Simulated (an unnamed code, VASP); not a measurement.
Two plane-wave programs on Al

Contents of INCAR:

```
PREC = Accurate
ENCUT = 520
EDIFF = 1E-6
ISMEAR = -1
SIGMA = 0.1
LREAL = False
LASPH = True
NELM = 60
ALGO = Normal
ISIF = 2
LWAVE = False
LCHARG = False
GGA = CA
NBANDS = 10
```

Contents of KPOINTS:

```
regular mesh
0
Gamma
  18 18 12
```

File POSCAR:

```
Al
1.0
   -3.2095318398      2.8121162979      1.3342687679
    2.8121162979     -3.2095318398      1.3342687679
    2.3322137158      2.3322137158     -2.0621360609
Al
2
Direct
    0.9895142962      0.0104857038      0.0000000000
    0.7604857038      0.2395142962      0.5000000000
```

Input for the unnamed code:

```yaml
crystal:
  lattice:
    - [-3.2095318398, 2.8121162979, 1.3342687679]
    - [2.8121162979, -3.2095318398, 1.3342687679]
    - [2.3322137158, 2.3322137158, -2.0621360609]
  atoms:
    - { symbol: Al, position: [0.9895142962, 0.0104857038, 0.0] }
    - { symbol: Al, position: [0.7604857038, 0.2395142962, 0.5] }
hamiltonian:
  xc: lda
  pseudopotentials:
    kind: paw
    paw:
      Al: "pseudopotentials/Al.paw"
basis:
  ecutwfc: 420
  fft_grid_basis: typed
kpoints:
  mp_grid: { grid: [18, 18, 12], shift: [0, 0, 0] }
magnetization:
  spin_polarized: false
scf:
  occupations: { method: fermi_dirac, width: 0.1 }
  lower_state_search: "off"
output:
  stress: true
```

Alike in both runs: task single point; functional LDA; k mesh 18 × 18 × 12; occupations fermi-dirac, width 0.1 eV; no spin polarisation.

|  | VASP | unnamed code |
| --- | --- | --- |
| version | VASP 6.6.1 | unnamed code |
| potentials or method | VASP PAW LDA potentials, release 64 (Al), cutoff 520 eV | plane waves (420 eV) with PAW, scalar-relativistic |
| valence electrons in the cell | 6 | 6 |

|  | VASP | unnamed code | unnamed code less VASP |
| --- | --- | --- | --- |
| pressure (GPa) | 3.4 | 3.3 | -0.10 |
| traceless stress, the component that is largest in VASP (GPa) | -0.08 | -0.07 | +0.003 |

LDA's correlation is that of Perdew and Zunger in VASP and of Perdew and Wang (1992) in the unnamed code.
